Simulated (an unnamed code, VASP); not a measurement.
Mo2F3: VASP beside the unnamed code

Contents of INCAR:

```
  PREC = Accurate
  ENCUT = 600
  EDIFF = 1E-6
  ISMEAR = 0
  SIGMA = 0.1
  LREAL = False
  LASPH = True
  NELM = 80
  ALGO = Normal
  ISIF = 3
  LWAVE = False
  LCHARG = False
  GGA = PE
  IBRION = 2
  NSW = 90
  EDIFFG = -0.04
```

KPOINTS

```
regular mesh
0
Gamma
  6 4 2
```

POSCAR

```
Mo2F3
1.0
    2.6708209717      0.0000000000      0.0000000000
   -0.5694500106      5.5018463131      0.0000000000
   -0.0968083196     -0.4748156293     10.2828281793
Mo F
4 6
Direct
    0.4705614805      0.6064767246      0.1989411597
    0.6502275730      0.2331456487      0.2016906895
    0.6452373141      0.1347661007      0.8078346568
    0.4283287002      0.6256997250      0.8064246870
    0.0773122668      0.9301718649      0.2798836857
    0.5692943558      0.4427053716      0.3794754821
    0.5311038887      0.8681044398      0.6599257812
    0.5342781316      0.3637922564      0.6577735183
    0.4215367487      0.6736213281      0.0026430939
    0.6721195405      0.1215165403      0.0054072458
```

Input for the unnamed code:

```yaml
crystal:
  lattice:
    - [2.6708209717, 0.0, 0.0]
    - [-0.5694500106, 5.5018463131, 0.0]
    - [-0.0968083196, -0.4748156293, 10.2828281793]
  atoms:
    - { symbol: Mo, position: [0.4705614805, 0.6064767246, 0.1989411597] }
    - { symbol: Mo, position: [0.650227573, 0.2331456487, 0.2016906895] }
    - { symbol: Mo, position: [0.6452373141, 0.1347661007, 0.8078346568] }
    - { symbol: Mo, position: [0.4283287002, 0.625699725, 0.806424687] }
    - { symbol: F, position: [0.0773122668, 0.9301718649, 0.2798836857] }
    - { symbol: F, position: [0.5692943558, 0.4427053716, 0.3794754821] }
    - { symbol: F, position: [0.5311038887, 0.8681044398, 0.6599257812] }
    - { symbol: F, position: [0.5342781316, 0.3637922564, 0.6577735183] }
    - { symbol: F, position: [0.4215367487, 0.6736213281, 0.0026430939] }
    - { symbol: F, position: [0.6721195405, 0.1215165403, 0.0054072458] }
basis:
  ecutwfc: 420
kpoints:
  mp_grid: { grid: [6, 4, 2] }
hamiltonian:
  xc: pbe
scf:
  occupations: { method: gaussian, width: 0.1 }
  lower_state_search: "off"
output:
  forces: true
  stress: true
  eigenvalues: true
relax:
  adjacent_minimum: "off"
  f_tol: 0.04
  max_steps: 70
  cell: { stress_tol: 0.4 }
```

Change from the starting cell: the structure that the rattled cell fell into.

Alike in both runs: task relaxation of cell and atoms; functional PBE; k mesh 6 × 4 × 2; occupations gaussian, width 0.1 eV; no spin polarisation.

```csv
,VASP,unnamed code
version,VASP 6.6.1,unnamed code
potentials or method,"VASP PAW PBE potentials, release 64 (Mo_sv, F)","scalar-relativistic, plane waves, PAW"
plane-wave cutoff (eV),600,420
valence electrons in the cell,98,98
```

|  | VASP | unnamed code | unnamed code less VASP |
| --- | --- | --- | --- |
| gap on the k mesh at the Fermi level, each at its own relaxed structure (eV) | none | none | - |
| relaxed volume (Å³/atom) | 15.01 | 15.37 | +0.354 |
| relaxed length of the cell vector where the two differ most in proportion (Å) | 10.233 | 10.470 | +0.2379 |

A gap of «none» marks a metal or a gap that the smearing closes.

The k mesh is coarse, so the values compare programs but aren't converged.

How long it took:

|  | VASP | unnamed code |
| --- | --- | --- |
| wall time | not given | 155 s |
| run on | 1 core | 1 thread |
| processor | Intel Xeon 8259CL | Intel Xeon Platinum 8488C (Sapphire Rapids) |
| launch command | `mpirun -np 1 vasp_std > vasp.out` | `dft run input.yaml --threads 1 --pin off --max-ram 2560MiB --backend cpu --events-out ev --progress --plain --runs-dir out` |

Each time is that of a single run on a shared host, so it is rough. The unnamed code's time covers its whole relaxation, of 10 steps. The unnamed code was a development build. These times show the scale of the cost.
